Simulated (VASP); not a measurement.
# Ge2Sb2O (P4/mmm) in VASP: relaxation of cell and atoms with PBE

Aim: the relaxation of cell and atoms of Ge2Sb2O with PBE.

Everything below comes from runs of VASP 6.6.1. Logs are shortened: lines on timing, memory, paths and dates and some standing lists are left out, and cuts for length are marked.

**1. The cell of the first run**

It takes space group P4/mmm (No. 123, tetragonal). The conventional cell has a = 3.031 Å, b = 3.031 Å, c = 11.702 Å, α = 90.00°, β = 90.00°, γ = 90.00°. Ge (site symmetry 4/mmm) has 2 Sb at 2.96 Å and 4 Ge at 3.03 Å within 3.9 Å. Ge (site symmetry 4/mmm) has 4 O at 2.14 Å and 2 Sb at 2.89 Å within 2.9 Å. Sb (site symmetry 4mm) has 2 Ge at 2.89 to 2.96 Å and 4 Sb at 3.03 Å and 4 O at 3.60 Å within 3.8 Å. Within 2.8 Å of O (site symmetry 4/mmm) lie 4 Ge at 2.14 Å.

The cell was generated, and may not be a known phase.

**2. Relaxation of cell and atoms, PBE**

Input file INCAR:

```
SYSTEM = Ge2Sb2O
PREC = Accurate
ENCUT = 600
EDIFF = 1E-7
ISMEAR = 0
SIGMA = 0.1
LREAL = .FALSE.
LASPH = .TRUE.
NELM = 120
ALGO = Normal
ISIF = 3
LWAVE = .FALSE.
LCHARG = .FALSE.
GGA = PE
IBRION = 2
NSW = 100
EDIFFG = -0.01
GGA_COMPAT = .FALSE.
NELMIN = 4
```

Input file KPOINTS:

```
regular mesh
0
G
  12 12 4
  0 0 0
```

Input file POSCAR:

```
Ge2Sb2O
1.0
    3.0310803226      0.0000000000      0.0000000000
    0.0000000000      3.0310803226      0.0000000000
    0.0000000000      0.0000000000     11.7020448788
Ge Sb O
2 2 1
Direct
    0.5000000000      0.5000000000      0.5000000000
    0.5000000000      0.5000000000      0.0000000000
    0.5000000000      0.5000000000      0.7531950131
    0.5000000000      0.5000000000      0.2468049869
    0.0000000000      0.0000000000      0.0000000000
```

Potentials or basis: VASP PAW PBE potentials, release 64 (Ge_d, Sb, O).

Command:

```bash
cat potpaw_PBE.64/Ge_d/POTCAR potpaw_PBE.64/Sb/POTCAR potpaw_PBE.64/O/POTCAR > POTCAR
mpirun -np 1 vasp_std > vasp.out
```

OUTCAR:

```text
SYSTEM = Ge2Sb2O
   PREC = Accurate
   ENCUT = 600
   EDIFF = 1E-7
   ISMEAR = 0
   LREAL = .FALSE.
   LASPH = .TRUE.
   NELM = 120
   ISIF = 3
   GGA = PE
   IBRION = 2
   NSW = 100
   EDIFFG = -0.01
   NELMIN = 4

 ion  position               nearest neighbor table
   1  0.500  0.500  0.500-   3 2.96   4 2.96
   2  0.500  0.500  0.000-   5 2.14   5 2.14   5 2.14   5 2.14   3 2.89   4 2.89
   3  0.500  0.500  0.753-   2 2.89   1 2.96
   4  0.500  0.500  0.247-   2 2.89   1 2.96
   5  0.000  0.000  0.000-   2 2.14   2 2.14   2 2.14   2 2.14

  LATTYP: Found a simple tetragonal cell.
 ALAT       =     3.0310803226
 C/A-ratio  =     3.8606845195

  Lattice vectors:

 A1 = (   3.0310803226,   0.0000000000,   0.0000000000)
 A2 = (   0.0000000000,   3.0310803226,   0.0000000000)
 A3 = (   0.0000000000,   0.0000000000,  11.7020448788)

Analysis of symmetry for initial positions (statically):
=====================================================================
 Subroutine PRICEL returns:
 Original cell was already a primitive cell.

 Routine SETGRP: Setting up the symmetry group for a
 simple tetragonal supercell.

 Subroutine GETGRP returns: Found 16 space group operations
 (whereof 16 operations were pure point group operations)
 out of a pool of 16 trial point group operations.

The static configuration has the point symmetry D_4h.

Analysis of symmetry for dynamics (positions and initial velocities):
=====================================================================
 Subroutine PRICEL returns:
 Original cell was already a primitive cell.

 Routine SETGRP: Setting up the symmetry group for a
 simple tetragonal supercell.

 Subroutine GETGRP returns: Found 16 space group operations
 (whereof 16 operations were pure point group operations)
 out of a pool of 16 trial point group operations.

The dynamic configuration has the point symmetry D_4h.

 Subroutine INISYM returns: Found 16 space group operations
 (whereof 16 operations are pure point group operations),
 and found     1 'primitive' translations

----------------------------------------------------------------------------------------

                                     Primitive cell

  volume of cell :     107.5119

  direct lattice vectors                    reciprocal lattice vectors
     3.031080323  0.000000000  0.000000000     0.329915375  0.000000000  0.000000000
     0.000000000  3.031080323  0.000000000     0.000000000  0.329915375  0.000000000
     0.000000000  0.000000000 11.702044879     0.000000000  0.000000000  0.085455150

  length of vectors
     3.031080323  3.031080323 11.702044879     0.329915375  0.329915375  0.085455150

  position of ions in fractional coordinates (direct lattice)
     0.500000000  0.500000000  0.500000000
     0.500000000  0.500000000  0.000000000
     0.500000000  0.500000000  0.753195013
     0.500000000  0.500000000  0.246804987
     0.000000000  0.000000000  0.000000000

  ion indices of the primitive-cell ions
   primitive index   ion index
                 1           1
                 2           2
                 3           3
                 4           4
                 5           5

----------------------------------------------------------------------------------------

 KPOINTS: regular mesh

Automatic generation of k-mesh.
 Grid dimensions read from file:
 generate k-points for:   12   12    4

 Generating k-lattice:

  Cartesian coordinates                     Fractional coordinates (reciprocal lattice)
     0.027492948  0.000000000  0.000000000     0.083333333  0.000000000  0.000000000
     0.000000000  0.027492948  0.000000000     0.000000000  0.083333333  0.000000000
     0.000000000  0.000000000  0.021363787     0.000000000  0.000000000  0.250000000

  Length of vectors
     0.027492948  0.027492948  0.021363787

  Shift w.r.t. Gamma in fractional coordinates (k-lattice)
     0.000000000  0.000000000  0.000000000

 Subroutine IBZKPT returns following result:
 ===========================================

 Found     84 irreducible k-points:

 Following reciprocal coordinates:
            Coordinates               Weight
  0.000000  0.000000  0.000000      1.000000
  0.083333  0.000000  0.000000      4.000000
  0.166667  0.000000  0.000000      4.000000
  0.250000  0.000000  0.000000      4.000000
  0.333333  0.000000  0.000000      4.000000
  0.416667  0.000000  0.000000      4.000000
[... 16 lines left out ...]
  0.333333  0.333333  0.000000      4.000000
  0.416667  0.333333  0.000000      8.000000
 [... further k-points ...]
   k-points           NKPTS =     84   k-points in BZ     NKDIM =     84   number of bands    NBANDS=     26
   number of dos      NEDOS =    301   number of ions     NIONS =      5
   total plane-waves  NPLWV =  55296
   dimension x,y,z NGX =    24 NGY =   24 NGZ =   96
   dimension x,y,z NGXF=    48 NGYF=   48 NGZF=  192
   ions per type =               2   2   1
   NGX,Y,Z   is equivalent  to a cutoff of  13.16, 13.16, 13.64 a.u.
   NGXF,Y,Z  is equivalent  to a cutoff of  26.33, 26.33, 27.28 a.u.
 SYSTEM =  Ge2Sb2O
   PREC   = accura    normal or accurate (medium, high low for compatibility)
   ISTART =      0    job   : 0-new  1-cont  2-samecut
   ICHARG =      2    charge: 1-file 2-atom 10-const
   ISPIN  =      1    spin polarized calculation?
   LNONCOLLINEAR =      F non collinear calculations
   LSORBIT =      F    spin-orbit coupling
   LASPH  =      T    aspherical Exc in radial PAW
   ENCUT  =  600.0 eV  44.10 Ry    6.64 a.u.   6.05  6.05 23.37*2*pi/ulx,y,z
   NELM   =    120;   NELMIN=  4; NELMDL= -5     # of ELM steps
   EDIFF  = 0.1E-06   stopping-criterion for ELM
   LREAL  =      F    real-space projection
   EDIFFG = -.1E-01   stopping-criterion for IOM
   NSW    =    100    number of steps for IOM
   IBRION =      2    ionic relax: 0-MD 1-quasi-New 2-CG
   NFREE  =      1    steps in history (QN), initial steepest desc. (CG)
   ISIF   =      3    stress and relaxation
   ISYM   =      2    0-nonsym 1-usesym 2-fastsym
   POTIM  = 0.5000    time-step for ionic-motion
   TEBEG  =    0.0;   TEEND  =   0.0 temperature during run
   PSTRESS=    0.0 pullay stress
   NELECT =      44.0000    total number of electrons
   NUPDOWN=      -1.0000    fix difference up-down
   EMIN   =  10.00;   EMAX   =-10.00  energy-range for DOS
   EFERMI =   0.00;   METHOD = LEGACY
   ISMEAR =     0;   SIGMA  =   0.10  broadening in eV -4-tet -1-fermi 0-gaus
   EFERMI_NEDOS =   21; number of points for ismear=-14 and -15
   IALGO  =     38    algorithm
   IMIX   =      4    mixing-type and parameters
     AMIX     =   0.40;   BMIX     =  1.00
     AMIX_MAG =   1.60;   BMIX_MAG =  1.00
  volume/ion in A,a.u.               =      21.50       145.11
  Fermi-wavevector in a.u.,A,eV,Ry     =   1.215459  2.296884 20.100426  1.477340
  Thomas-Fermi vector in A             =   2.350845
   LORBIT       =      0    0 simple, 1 ext, 2 COOP (PROOUT), +10 PAW based schemes
   GGA     = PE    functional components
   LHFCALC =     F    Hartree Fock is set to
   AEXX    =    0.0000 exact exchange contribution
   IVDW    =     0    specifies the selected vdW correction
   LEPSILON=     F    determine dielectric tensor
   LRPA    =     F    only Hartree local field effects (RPA)
 conjugate gradient relaxation of ions
 non-spin polarized calculation
 Gauss-broadening in eV      SIGMA  =   0.10
  energy-cutoff  :      600.00
  volume of cell :      107.51
 maximum number of plane-waves:      3622
   NGX = 13   NGY = 13   NGZ = 47

--------------------------------------- Ionic step        1  -------------------------------------------

 number of electron      43.9999988 magnetization

 Free energy of the ion-electron system (eV)
  ---------------------------------------------------
  ext. energy  EPLUGINS =         0.00000000
  ---------------------------------------------------
  free energy    TOTEN  =       -23.19013046 eV

  energy without entropy =      -23.18102733  energy(sigma->0) =      -23.18557889

------------------------ aborting loop because EDIFF is reached ----------------------------------------

  FORCE on cell =-STRESS in cart. coord.  units (eV):
  Direction    XX          YY          ZZ          XY          YZ          ZX
  --------------------------------------------------------------------------------------
  -------------------------------------------------------------------------------------
  Total       -0.0726053     -0.0726053     -0.6662540      0.0000000      0.0000000     -0.0000000
  in kB       -1.0819879     -1.0819879     -9.9287317      0.0000000      0.0000000     -0.0000000
  external PRESSURE =      -4.0309025 kB  Pullay stress =       0.0000000 kB

 VOLUME and BASIS-vectors are now :
 -----------------------------------------------------------------------------
  energy-cutoff  :      600.00
  volume of cell :      107.51
      direct lattice vectors                 reciprocal lattice vectors
     3.031080323  0.000000000  0.000000000     0.329915375  0.000000000  0.000000000
     0.000000000  3.031080323  0.000000000     0.000000000  0.329915375  0.000000000
     0.000000000  0.000000000 11.702044879     0.000000000  0.000000000  0.085455150
[... 196 lines left out ...]
 POSITION                                       TOTAL-FORCE (eV/Angst)
 -----------------------------------------------------------------------------------
      1.51590      1.51590      5.80525        -0.000000     -0.000000      0.000000
      1.51590      1.51590     -0.00000        -0.000000     -0.000000      0.000000
      1.51590      1.51590      8.73560         0.000000      0.000000     -0.012381
      1.51590      1.51590      2.87489        -0.000000     -0.000000      0.012381
      0.00000      0.00000     -0.00000        -0.000000     -0.000000      0.000000
 -----------------------------------------------------------------------------------
    total drift:                                0.000000     -0.000000     -0.000000

  FREE ENERGIE OF THE ION-ELECTRON SYSTEM (eV)
  ---------------------------------------------------
  free  energy   TOTEN  =       -23.1932178990 eV

  energy  without entropy=      -23.1831811030  energy(sigma->0) =      -23.18819950

--------------------------------------- Ionic step        7  -------------------------------------------

 number of electron      43.9999978 magnetization

 Free energy of the ion-electron system (eV)
  ---------------------------------------------------
  ext. energy  EPLUGINS =         0.00000000
  ---------------------------------------------------
  free energy    TOTEN  =       -23.19326305 eV

  energy without entropy =      -23.18326362  energy(sigma->0) =      -23.18826333

 E-fermi :   6.4038     XC(G=0): -10.2343

 val. band max:        6.4021374039   @ k =   0.3333   0.2500   0.5000
 cond. band min:       6.4366841739   @ k =   0.5000   0.4167   0.2500
 fundamental gap:      0.0345467700
 Fermi energy:         6.4037514413

 k-point     1 :       0.0000    0.0000    0.0000
  band No.  band energies     occupation
      1     -18.6562      2.00000
      2     -18.5996      2.00000
      3     -18.5655      2.00000
      4     -18.5104      2.00000
      5     -18.5104      2.00000
      6     -18.0870      2.00000
[... 18 lines left out ...]
     25      11.0243      0.00000
     26      12.1717      0.00000
[... 644 lines left out ...]
      4     -18.5279      2.00000
      5     -18.5041      2.00000
      6     -18.0577      2.00000
[... 18 lines left out ...]
     25       7.6178      0.00000
     26       8.7397      0.00000

 [... further k-points ...]

------------------------ aborting loop because EDIFF is reached ----------------------------------------

  FORCE on cell =-STRESS in cart. coord.  units (eV):
  Direction    XX          YY          ZZ          XY          YZ          ZX
  --------------------------------------------------------------------------------------
  -------------------------------------------------------------------------------------
  Total       -0.0202911     -0.0202911      0.0287682      0.0000000      0.0000000      0.0000000
  in kB       -0.3047366     -0.3047366      0.4320485      0.0000000      0.0000000      0.0000000
  external PRESSURE =      -0.0591416 kB  Pullay stress =       0.0000000 kB

 VOLUME and BASIS-vectors are now :
 -----------------------------------------------------------------------------
  energy-cutoff  :      600.00
  volume of cell :      106.68
      direct lattice vectors                 reciprocal lattice vectors
     3.031092090  0.000000000 -0.000000000     0.329914094 -0.000000000  0.000000000
     0.000000000  3.031092090 -0.000000000    -0.000000000  0.329914094  0.000000000
    -0.000000000 -0.000000000 11.611609876     0.000000000  0.000000000  0.086120703

 POSITION                                       TOTAL-FORCE (eV/Angst)
 -----------------------------------------------------------------------------------
      1.51555      1.51555      5.80580         0.000000     -0.000000      0.000000
      1.51555      1.51555     -0.00000         0.000000     -0.000000      0.000000
      1.51555      1.51555      8.73260        -0.000000     -0.000000      0.005704
      1.51555      1.51555      2.87901         0.000000      0.000000     -0.005704
      0.00000      0.00000     -0.00000         0.000000     -0.000000      0.000000
 -----------------------------------------------------------------------------------
    total drift:                                0.000000     -0.000000     -0.000000

  FREE ENERGIE OF THE ION-ELECTRON SYSTEM (eV)
  ---------------------------------------------------
  free  energy   TOTEN  =       -23.1932630460 eV

  energy  without entropy=      -23.1832636200  energy(sigma->0) =      -23.18826333

 reached required accuracy - stopping structural energy minimisation
```

Wall time 6.3 min (1 thread of Intel Xeon 6975P-C (Granite Rapids), shared host); peak memory 0.44 GiB.

What came out:

```
Free energy                           : -23.1933 eV
Relaxed volume                        : 21.34 Å³/atom
Relaxed cell                          : a = 3.031 Å, b = 3.031 Å, c = 11.612 Å, α = 90.00°, β = 90.00°, γ = 90.00°
Space group after relaxing (to 0.1 Å) : P4/mmm (No. 123)
Energy gained by relaxing             : 0.6 meV/atom
Ionic steps                           : 7
Pressure after relaxing               : 0.0 GPa
Largest force after relaxing          : 0.006 eV/Å
Band gap on the k mesh                : zero (bands 22 and 23 overlap by 5.72 eV)
```

Forces on the atoms (eV/Å):
```
Ge   0.000  0.000  0.000
Ge   0.000  0.000  0.000
Sb   0.000  0.000  0.006
Sb   0.000  0.000 -0.006
O    0.000  0.000  0.000
```

Step by step:
| step | energy change (eV) | largest force (eV/Å) | pressure (GPa) | volume (Å³) |
| --- | --- | --- | --- | --- |
| 1 | 0.0000 | 0.0510 | -0.40 | 107.51 |
| 2 | -0.0027 | 0.0448 | 0.03 | 106.67 |
| 3 | -0.0027 | 0.0437 | 0.10 | 106.55 |
| 4 | -0.0029 | 0.0324 | -0.01 | 106.69 |
| 5 | -0.0029 | 0.0277 | -0.07 | 106.76 |
| 6 | -0.0031 | 0.0124 | -0.04 | 106.72 |
| 7 | -0.0031 | 0.0057 | -0.01 | 106.68 |

Final structure:
```xyz
5
Lattice="3.0311 0.0000 0.0000 0.0000 3.0311 0.0000 0.0000 0.0000 11.6116" Properties=species:S:1:pos:R:3 pbc="T T T"
Ge    1.5155    1.5155    5.8058
Ge    1.5155    1.5155    0.0000
Sb    1.5155    1.5155    8.7326
Sb    1.5155    1.5155    2.8790
O     0.0000    0.0000    0.0000
```

Caveat: spin-orbit coupling is left out, which moves the levels of the heavy elements.

The gap in the log of VASP goes by the Fermi energy; the results here count the filled bands.